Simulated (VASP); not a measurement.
# AlN (R3m) in VASP: notebook

The runs below take AlN through single point, with HSE06.

Program: VASP 6.6.1. These are calculated values, not measurements. Logs are shortened: lines on timing, memory, paths and dates and some standing lists are left out, and cuts for length are marked.

**1. The cell of the first run**

The structure is trigonal, space group R3m (No. 160). The conventional cell has a = 3.213 Å, b = 3.213 Å, c = 7.471 Å, α = 90.00°, β = 90.00°, γ = 120.00°. Al (site symmetry 3m) has 4 N at 1.90 to 1.95 Å within 2.5 Å. N (site symmetry 3m) has 4 Al at 1.90 to 1.95 Å within 2.5 Å.

**2. Single point, HSE06 (epitaxial 111 strain +4.0%)**

File POSCAR:

```
AlN
1.0
   -0.0770983581      2.1951731109      2.1951731109
    2.1951731109     -0.0770983581      2.1951731109
    2.1951731109      2.1951731109     -0.0770983581
Al N
1 1
Direct
   -0.0019950247     -0.0019950247     -0.0019950247
    0.2519950247      0.2519950247      0.2519950247
```

File INCAR.step1:

```
PREC = Accurate
ENCUT = 520
EDIFF = 1E-5
ISMEAR = 0
SIGMA = 0.01
LREAL = F
LASPH = T
NELM = 100
ALGO = Normal
ISIF = 2
LWAVE = T
LCHARG = F
NBANDS = 11
GGA = PE
```

File INCAR.step2:

```
PREC = Accurate
ENCUT = 520
EDIFF = 1E-6
ISMEAR = 0
SIGMA = 0.01
LREAL = F
LASPH = T
NELM = 100
ALGO = Normal
ISIF = 2
LWAVE = F
LCHARG = F
GGA = PE
LHFCALC = T
HFSCREEN = 0.2079
PRECFOCK = Normal
NBANDS = 11
ISTART = 1
```

File KPOINTS:

```
Automatic mesh
0
Gamma
  8 8 8
```

Potentials or basis: VASP PAW PBE potentials, release 64 (Al, N).

Run with:

```bash
> cat potpaw_PBE.64/Al/POTCAR potpaw_PBE.64/N/POTCAR > POTCAR
> cp INCAR.step1 INCAR
> mpirun -np 1 vasp_std > vasp.out
> cp INCAR.step2 INCAR
> mpirun -np 1 vasp_std > vasp.out
```

OUTCAR:

```text
PREC = Accurate
   ENCUT = 520
   EDIFF = 1E-6
   ISMEAR = 0
   LREAL = F
   LASPH = T
   NELM = 100
   ISIF = 2
   GGA = PE
   LHFCALC = T
   HFSCREEN = 0.2079
   PRECFOCK = Normal
   ISTART = 1

 ion  position               nearest neighbor table
   1  0.998  0.998  0.998-   2 1.90   2 1.95   2 1.95   2 1.95
   2  0.252  0.252  0.252-   1 1.90   1 1.95   1 1.95   1 1.95

  LATTYP: Found a trigonal (rhomboedric) cell.
 ALAT       =     3.1054008003
 COS(alpha) =     0.4645916873

  Lattice vectors:

 A1 = (  -0.0770983581,   2.1951731109,   2.1951731109)
 A2 = (   2.1951731109,  -0.0770983581,   2.1951731109)
 A3 = (   2.1951731109,   2.1951731109,  -0.0770983581)

Analysis of symmetry for initial positions (statically):
=====================================================================
 Subroutine PRICEL returns:
 Original cell was already a primitive cell.

 Routine SETGRP: Setting up the symmetry group for a
 trigonal (rhombohedral) supercell.

 Subroutine GETGRP returns: Found  6 space group operations
 (whereof  6 operations were pure point group operations)
 out of a pool of 12 trial point group operations.

The static configuration has the point symmetry C_3v.

Analysis of symmetry for dynamics (positions and initial velocities):
=====================================================================
 Subroutine PRICEL returns:
 Original cell was already a primitive cell.

 Routine SETGRP: Setting up the symmetry group for a
 trigonal (rhombohedral) supercell.

 Subroutine GETGRP returns: Found  6 space group operations
 (whereof  6 operations were pure point group operations)
 out of a pool of 12 trial point group operations.

The dynamic configuration has the point symmetry C_3v.

 Subroutine INISYM returns: Found  6 space group operations
 (whereof  6 operations are pure point group operations),
 and found     1 'primitive' translations

----------------------------------------------------------------------------------------

                                     Primitive cell

  volume of cell :      22.2702

  direct lattice vectors                    reciprocal lattice vectors
    -0.077098358  2.195173111  2.195173111    -0.216110890  0.223977371  0.223977371
     2.195173111 -0.077098358  2.195173111     0.223977371 -0.216110890  0.223977371
     2.195173111  2.195173111 -0.077098358     0.223977371  0.223977371 -0.216110890

  length of vectors
     3.105400800  3.105400800  3.105400800     0.383452269  0.383452269  0.383452269

  position of ions in fractional coordinates (direct lattice)
     0.998004975  0.998004975  0.998004975
     0.251995025  0.251995025  0.251995025

  ion indices of the primitive-cell ions
   primitive index   ion index
                 1           1
                 2           2

----------------------------------------------------------------------------------------

 KPOINTS: Automatic mesh

Automatic generation of k-mesh.
 Grid dimensions read from file:
 generate k-points for:    8    8    8

 Generating k-lattice:

  Cartesian coordinates                     Fractional coordinates (reciprocal lattice)
    -0.027013861  0.027997171  0.027997171     0.125000000 -0.000000000 -0.000000000
     0.027997171 -0.027013861  0.027997171    -0.000000000  0.125000000 -0.000000000
     0.027997171  0.027997171 -0.027013861    -0.000000000 -0.000000000  0.125000000

  Length of vectors
     0.047931534  0.047931534  0.047931534

  Shift w.r.t. Gamma in fractional coordinates (k-lattice)
     0.000000000  0.000000000  0.000000000

 Subroutine IBZKPT returns following result:
 ===========================================

 Found     65 irreducible k-points:

 Following reciprocal coordinates:
            Coordinates               Weight
  0.000000  0.000000  0.000000      1.000000
  0.125000 -0.000000 -0.000000      6.000000
  0.250000 -0.000000 -0.000000      6.000000
  0.375000  0.000000 -0.000000      6.000000
  0.500000 -0.000000 -0.000000      3.000000
  0.125000  0.125000 -0.000000      6.000000
[... 16 lines left out ...]
  0.250000  0.125000  0.125000      6.000000
  0.375000  0.125000  0.125000      6.000000
 [... further k-points ...]
   k-points           NKPTS =     65   k-points in BZ     NKDIM =    512   number of bands    NBANDS=     11
   number of dos      NEDOS =    301   number of ions     NIONS =      2
   total plane-waves  NPLWV =  13824
   dimension x,y,z NGX =    24 NGY =   24 NGZ =   24
   dimension x,y,z NGXF=    48 NGYF=   48 NGZF=   48
   ions per type =               1   1
   NGX,Y,Z   is equivalent  to a cutoff of  12.85, 12.85, 12.85 a.u.
   NGXF,Y,Z  is equivalent  to a cutoff of  25.70, 25.70, 25.70 a.u.
 SYSTEM =  unknown system
   PREC   = accura    normal or accurate (medium, high low for compatibility)
   ISTART =      1    job   : 0-new  1-cont  2-samecut
   ICHARG =      0    charge: 1-file 2-atom 10-const
   ISPIN  =      1    spin polarized calculation?
   LNONCOLLINEAR =      F non collinear calculations
   LSORBIT =      F    spin-orbit coupling
   LASPH  =      T    aspherical Exc in radial PAW
   ENCUT  =  520.0 eV  38.22 Ry    6.18 a.u.   5.77  5.77  5.77*2*pi/ulx,y,z
   NELM   =    100;   NELMIN=  2; NELMDL=  0     # of ELM steps
   EDIFF  = 0.1E-05   stopping-criterion for ELM
   LREAL  =      F    real-space projection
   EDIFFG = 0.1E-04   stopping-criterion for IOM
   NSW    =      0    number of steps for IOM
   IBRION =     -1    ionic relax: 0-MD 1-quasi-New 2-CG
   NFREE  =      0    steps in history (QN), initial steepest desc. (CG)
   ISIF   =      2    stress and relaxation
   ISYM   =      3    0-nonsym 1-usesym 2-fastsym
   POTIM  = 0.5000    time-step for ionic-motion
   TEBEG  =    0.0;   TEEND  =   0.0 temperature during run
   PSTRESS=    0.0 pullay stress
   NELECT =       8.0000    total number of electrons
   NUPDOWN=      -1.0000    fix difference up-down
   EMIN   =  10.00;   EMAX   =-10.00  energy-range for DOS
   EFERMI =   0.00;   METHOD = LEGACY
   ISMEAR =     0;   SIGMA  =   0.01  broadening in eV -4-tet -1-fermi 0-gaus
   EFERMI_NEDOS =   21; number of points for ismear=-14 and -15
   IALGO  =     38    algorithm
   IMIX   =      1    mixing-type and parameters
     AMIX     =   0.40;   BMIX     =  1.00
     AMIX_MAG =   1.60;   BMIX_MAG =  1.00
  volume/ion in A,a.u.               =      11.14        75.14
  Fermi-wavevector in a.u.,A,eV,Ry     =   1.163759  2.199186 18.426860  1.354336
  Thomas-Fermi vector in A             =   2.300305
   LORBIT       =      0    0 simple, 1 ext, 2 COOP (PROOUT), +10 PAW based schemes
   GGA     = PE    functional components
   LHFCALC =     T    Hartree Fock is set to
   PRECFOCK=normal    Normal, Fast or Accurate (Low or Medium for compatibility)
   ENCUT4O =  -1.0   cutoff for four orbital integrals eV
   NKREDX  =     1    reduce k-point grid by
   NKREDY  =     1    reduce k-point grid by
   NKREDZ  =     1    reduce k-point grid by
   AEXX    =    0.2500 exact exchange contribution
   HFSCREEN=    0.2079 screening length (either q_TF or 0.3 A-1)
   HFSCREENC=   0.2079 screening length for correlation (either q_TF or 0.3 A-1)
   ENCUTFOCK=  -1.0 apply spherical cutoff to Coloumb kernel
   IVDW    =     0    specifies the selected vdW correction
   LEPSILON=     F    determine dielectric tensor
   LRPA    =     F    only Hartree local field effects (RPA)
 non-spin polarized calculation
 Gauss-broadening in eV      SIGMA  =   0.01
  energy-cutoff  :      520.00
  volume of cell :       22.27
 maximum number of plane-waves:       610
  NGX = 18; NGY = 18; NGZ = 18

 number of electron       8.0000001 magnetization

 Free energy of the ion-electron system (eV)
  ---------------------------------------------------
  ext. energy  EPLUGINS =         0.00000000
  ---------------------------------------------------
  free energy    TOTEN  =       -17.28977787 eV

  energy without entropy =      -17.28977787  energy(sigma->0) =      -17.28977787

 E-fermi :   4.7662     XC(G=0):  -8.7922

 val. band max:        4.6966831322   @ k =   0.0000   0.0000   0.0000
 cond. band min:       8.9063930734   @ k =   0.5000   0.5000  -0.0000
 fundamental gap:      4.2097099413
 Fermi energy:         4.7661799173

 k-point     1 :       0.0000    0.0000    0.0000
  band No.  band energies     occupation
      1     -11.6250      2.00000
      2       4.3600      2.00000
      3       4.3600      2.00000
      4       4.6967      2.00000
      5       9.3045      0.00000
      6      17.5808      0.00000
      7      17.5808      0.00000
      8      18.9965      0.00000
      9      23.4503      0.00000
     10      23.4503      0.00000
     11      24.6637      0.00000

 k-point     2 :       0.1250   -0.0000   -0.0000
  band No.  band energies     occupation
      1     -11.4065      2.00000
      2       3.1559      2.00000
      3       4.2926      2.00000
      4       4.5732      2.00000
      5      10.3173      0.00000
      6      17.1839      0.00000
      7      17.8079      0.00000
      8      18.9902      0.00000
      9      21.7530      0.00000
     10      22.2078      0.00000
     11      23.7052      0.00000

 k-point     3 :       0.2500   -0.0000   -0.0000
  band No.  band energies     occupation
      1     -10.8119      2.00000
      2       0.9766      2.00000
      3       4.1408      2.00000
      4       4.3654      2.00000
      5      11.7822      0.00000
      6      16.3586      0.00000
      7      17.6858      0.00000
      8      18.4647      0.00000
      9      21.4986      0.00000
     10      22.5015      0.00000
     11      22.9393      0.00000
[... 267 lines left out ...]
 k-point    23 :       0.2500    0.1250    0.1250
  band No.  band energies     occupation
      1     -11.0194      2.00000
      2       2.1611      2.00000
      3       3.8159      2.00000
      4       4.3182      2.00000
      5      11.3077      0.00000
      6      16.9187      0.00000
      7      17.9328      0.00000
      8      18.0686      0.00000
      9      19.8487      0.00000
     10      22.3065      0.00000
     11      25.6076      0.00000

 k-point    24 :       0.3750    0.1250    0.1250
  band No.  band energies     occupation
      1     -10.3587      2.00000
      2       0.3014      2.00000
      3       3.4305      2.00000
      4       4.1609      2.00000
      5      12.6649      0.00000
      6      15.5141      0.00000
      7      17.4722      0.00000
      8      17.6822      0.00000
      9      20.4400      0.00000
     10      23.7320      0.00000
     11      25.8303      0.00000

 [... further k-points ...]

------------------------ aborting loop because EDIFF is reached ----------------------------------------

  FORCE on cell =-STRESS in cart. coord.  units (eV):
  Direction    XX          YY          ZZ          XY          YZ          ZX
  --------------------------------------------------------------------------------------
  -------------------------------------------------------------------------------------
  Total       -1.7747444     -1.7747444     -1.7747444      0.8280473      0.8280473      0.8280473
  in kB     -127.6796087   -127.6796087   -127.6796087     59.5718220     59.5718220     59.5718220
  external PRESSURE =    -127.6796087 kB  Pullay stress =       0.0000000 kB

 VOLUME and BASIS-vectors are now :
 -----------------------------------------------------------------------------
  energy-cutoff  :      520.00
  volume of cell :       22.27
      direct lattice vectors                 reciprocal lattice vectors
    -0.077098358  2.195173111  2.195173111    -0.216110890  0.223977371  0.223977371
     2.195173111 -0.077098358  2.195173111     0.223977371 -0.216110890  0.223977371
     2.195173111  2.195173111 -0.077098358     0.223977371  0.223977371 -0.216110890

 POSITION                                       TOTAL-FORCE (eV/Angst)
 -----------------------------------------------------------------------------------
      4.30464      4.30464      4.30464        -0.001056     -0.001056     -0.001056
      1.08692      1.08692      1.08692         0.001056      0.001056      0.001056
 -----------------------------------------------------------------------------------
    total drift:                               -0.000018     -0.000018     -0.000018

  FREE ENERGIE OF THE ION-ELECTRON SYSTEM (eV)
  ---------------------------------------------------
  free  energy   TOTEN  =       -17.2897778681 eV

  energy  without entropy=      -17.2897778681  energy(sigma->0) =      -17.28977787
```

Wall time 51 min (1 thread of Oxide Virtual Turin-like, shared host); peak memory 0.23 GiB.

What came out:

| Item | Value |
| --- | --- |
| Free energy | -17.2898 eV |
| Pressure | -12.8 GPa |
| Band gap on the k mesh | 4.21 eV (least direct gap 4.61 eV) |

Stress tensor (GPa, compression positive):
```
-12.77   5.96   5.96
  5.96 -12.77   5.96
  5.96   5.96 -12.77
```

Caveat: the cell differs from its parent crystal (epitaxial 111 strain +4.0%); the cell stands under tension; the structure was generated, so it needn't be the stable form of AlN; the PAW data sets were made with another functional, which shifts forces and pressure a little.

[end of part 1 of 2]
